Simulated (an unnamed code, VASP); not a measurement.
# Ag in VASP and in the unnamed code

POSCAR

```
Ag
1.0
    2.8128951845      0.0000000000      0.0000000000
   -1.4064475922      2.4360386879      0.0000000000
    0.0000000000      0.0000000000      5.0593156685
Ag
2
Direct
    0.3333333333      0.6666666667      0.2500000000
    0.6666666667      0.3333333333      0.7500000000
```

File INCAR.step1:

```
  PREC = Accurate
  ENCUT = 520
  ISMEAR = 0
  SIGMA = 0.15
  LREAL = False
  LASPH = True
  NELM = 100
  NBANDS = 18
  GGA = PE
  ALGO = Normal
  EDIFF = 1E-4
  LWAVE = True
  LCHARG = False
```

Contents of INCAR.step2:

```
  PREC = Accurate
  ENCUT = 520
  EDIFF = 1E-7
  ISMEAR = 0
  SIGMA = 0.15
  LREAL = False
  LASPH = True
  NELM = 100
  ALGO = Normal
  ISIF = 2
  LWAVE = False
  LCHARG = False
  METAGGA = R2SCAN
  LMIXTAU = True
  NBANDS = 18
  ISTART = 1
```

The input KPOINTS:

```
Automatic mesh
0
Gamma
  24 24 14
```

Input for the unnamed code:

```yaml
crystal:
  lattice:
    - [2.8128951845, 0.0, 0.0]
    - [-1.4064475922, 2.4360386879, 0.0]
    - [0.0, 0.0, 5.0593156685]
  atoms:
    - { symbol: Ag, position: [0.3333333333, 0.6666666667, 0.25] }
    - { symbol: Ag, position: [0.6666666667, 0.3333333333, 0.75] }
basis:
  ecutwfc: 500
kpoints:
  mp_grid: { grid: [24, 24, 14] }
hamiltonian:
  xc: r2scan
scf:
  occupations: { method: gaussian, width: 0.15 }
output:
  forces: true
  stress: true
  eigenvalues: true
```

Alike in both runs: task single point; functional r2SCAN; k mesh 24 × 24 × 14; occupations gaussian, width 0.15 eV; no spin polarisation.

|  | VASP | unnamed code |
| --- | --- | --- |
| version | VASP 6.6.1 | unnamed code |
| potentials or method | VASP PAW PBE potentials, release 64 (Ag) | scalar-relativistic, plane waves, PAW |
| plane-wave cutoff (eV) | 520 | 500 |
| valence electrons in the cell | 22 | 38 |

|  | VASP | unnamed code | unnamed code less VASP |
| --- | --- | --- | --- |
| gap on the k mesh at the Fermi level (eV) | none | none | - |
| pressure (GPa) | 1.3 | 1.1 | -0.15 |
| traceless stress, the component that is largest in VASP (GPa) | -6.43 | -6.33 | +0.100 |

VASP's potentials were made for PBE, not for r2SCAN. A gap of «none» marks a metal or a gap that the smearing closes. With one functional, cell and mesh, what is left measures potentials, basis and numerics. VASP's potentials hold 22 valence electrons a cell and the unnamed code's 38, so a difference there can come from the potentials and not from the codes.

Time and hardware:

- unnamed code: 23 s of wall time on 1 thread of an Intel Xeon Platinum 8488C (Sapphire Rapids), started by `dft run input.yaml --threads 1 --pin off --max-ram 2560MiB --backend cpu --events-out ev --progress --plain --runs-dir out`.

Each time is that of a single run on a shared host, so it is rough. A run may also have computed things that aren't shown. The unnamed code was a development build. These times show the scale of the cost.
